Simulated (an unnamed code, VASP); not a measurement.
# Two plane-wave programs on BaTiO3

File INCAR:

```
ALGO     = Normal         # electronic algorithm
EDIFF    = 1E-6           # SCF threshold, eV
ENCUT    = 600            # plane-wave cutoff, eV
GGA      = PS             # functional
GGA_COMPAT= False        
ISIF     = 2              # what is computed and relaxed
ISMEAR   = 0              # smearing method
LASPH    = True           # aspherical terms in the spheres
LCHARG   = False          # write CHGCAR
LREAL    = False          # projectors in reciprocal space
LWAVE    = False          # write WAVECAR
NBANDS   = 28             # bands
NELM     = 120            # most SCF steps
PREC     = Accurate       # precision mode
SIGMA    = 0.01           # smearing width, eV
```

Contents of KPOINTS:

```
k-points
0
Gamma
  8 8 8
```

Contents of POSCAR:

```
BaTiO3
1.0
    3.9961593719      0.0000000000      0.0000000000
    0.0000000000      3.9961593719      0.0000000000
    0.0000000000      0.0000000000      3.9961593719
Ba Ti O
1 1 3
Direct
    0.5000000000      0.5000000000      0.5000000000
    0.0000000000      0.0000000000      0.0000000000
    0.5000000000      0.0000000000      0.0000000000
    0.0000000000      0.5000000000      0.0000000000
    0.0000000000      0.0000000000      0.5000000000
```

Input for the unnamed code:

```yaml
crystal:
  lattice:
    - [3.9961593719, 0.0, 0.0]
    - [0.0, 3.9961593719, 0.0]
    - [0.0, 0.0, 3.9961593719]
  atoms:
    - { symbol: Ba, position: [0.5, 0.5, 0.5] }
    - { symbol: Ti, position: [0.0, 0.0, 0.0] }
    - { symbol: O, position: [0.5, 0.0, 0.0] }
    - { symbol: O, position: [0.0, 0.5, 0.0] }
    - { symbol: O, position: [0.0, 0.0, 0.5] }
basis:
  ecutwfc: 420
kpoints:
  mp_grid: { grid: [8, 8, 8] }
hamiltonian:
  xc: pbesol
scf:
  occupations: { method: fixed }
output:
  forces: true
  stress: true
  eigenvalues: true
```

Alike in both runs: task single point; functional PBEsol; k mesh 8 × 8 × 8; no spin polarisation.

|  | VASP | unnamed code |
| --- | --- | --- |
| version | VASP 6.6.1 | unnamed code |
| potentials or method | VASP PAW PBE potentials, release 64 (Ba_sv, Ti_sv, O) | scalar-relativistic, plane waves, PAW |
| plane-wave cutoff (eV) | 600 | 420 |
| occupations | gaussian, width 0.01 eV | fixed |
| valence electrons in the cell | 40 | 40 |

The unnamed code gave:

```
gap on the k mesh at the Fermi level (eV) : 1.78
least direct gap on the mesh (eV)         : 1.88
pressure (GPa)                            : -3.4
```

Task: Estimate VASP's values.

Result: gap on the k mesh at the Fermi level (eV): 1.71; least direct gap on the mesh (eV): 1.85; pressure (GPa): -1.7.

VASP's potentials were made for PBE, not for PBEsol.

Spin-orbit coupling is off throughout.

Run times:

- unnamed code: 9.9 s of wall time on 1 thread of an AMD EPYC (Zen 3), started by `dft run input.yaml --threads 1 --pin off --max-ram 3072MiB --backend cpu --events-out ev --progress --plain --runs-dir out`.

Each run was timed once on a shared host, so it is rough. A run may also have computed things that aren't shown. The unnamed code was a development build.
